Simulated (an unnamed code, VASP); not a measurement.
SiGe in VASP and in the unnamed code

File INCAR:

```
  PREC = Accurate
  ENCUT = 520
  EDIFF = 1E-6
  ISMEAR = 0
  SIGMA = 0.02
  LREAL = False
  LASPH = True
  NELM = 80
  ALGO = Normal
  ISIF = 2
  LWAVE = False
  LCHARG = False
  GGA = PS
  NBANDS = 26
```

The input KPOINTS:

```
regular mesh
0
Gamma
  12 12 6
```

File POSCAR:

```
SiGe
1.0
    3.9005968893      0.0000000000      0.0000000000
   -1.9502984447      3.3780159961      0.0000000000
    0.0000000000      0.0000000000      6.4433927696
Si Ge
2 2
Direct
    0.6666666667      0.3333333333      0.8745463421
    0.3333333333      0.6666666667      0.3745463421
    0.6666666667      0.3333333333      0.5004526579
    0.3333333333      0.6666666667      0.0004526579
```

Input for the unnamed code:

```yaml
crystal:
  lattice:
    - [3.9005968931, 0.0, 0.0]
    - [-1.9502984466, 3.3780159994, 0.0]
    - [0.0, 0.0, 6.4433927721]
  atoms:
    - { symbol: Si, position: [0.6666666667, 0.3333333333, 0.874546342] }
    - { symbol: Si, position: [0.3333333333, 0.6666666667, 0.374546342] }
    - { symbol: Ge, position: [0.6666666667, 0.3333333333, 0.500452658] }
    - { symbol: Ge, position: [0.3333333333, 0.6666666667, 0.000452658] }
basis:
  ecutwfc: 420
kpoints:
  mp_grid: { grid: [12, 12, 6] }
hamiltonian:
  xc: pbesol
scf:
  occupations: { method: gaussian, width: 0.02 }
output:
  forces: true
  stress: true
  eigenvalues: true
```

Alike in both runs: task single point; functional PBEsol; k mesh 12 × 12 × 6; occupations gaussian, width 0.02 eV; no spin polarisation.

```csv
,VASP,unnamed code
version,VASP 6.6.1,unnamed code
potentials or method,"VASP PAW PBE potentials, release 64 (Si, Ge_d)","scalar-relativistic, plane waves, PAW"
plane-wave cutoff (eV),520,420
valence electrons in the cell,36,36
```

The unnamed code gave:

* gap on the k mesh at the Fermi level (eV): 0.35
* least direct gap on the mesh (eV): 0.40
* pressure (GPa): 0.0

Problem. Estimate VASP's values.

Solution. gap on the k mesh at the Fermi level (eV): 0.35; least direct gap on the mesh (eV): 0.41; pressure (GPa): 0.0.

VASP's potentials were made for PBE, not for PBEsol.

How long it took:

- unnamed code: 12 s of wall time on 1 thread of an AMD EPYC 7R43 (Zen 3), started by `dft run input.yaml --threads 1 --pin off --max-ram 2560MiB --backend cpu --events-out ev --progress --plain --runs-dir out`.

Each run was timed once on a shared host, so it is rough. A time includes anything else that the run computed. The unnamed code was a development build. These times show the scale of the cost.
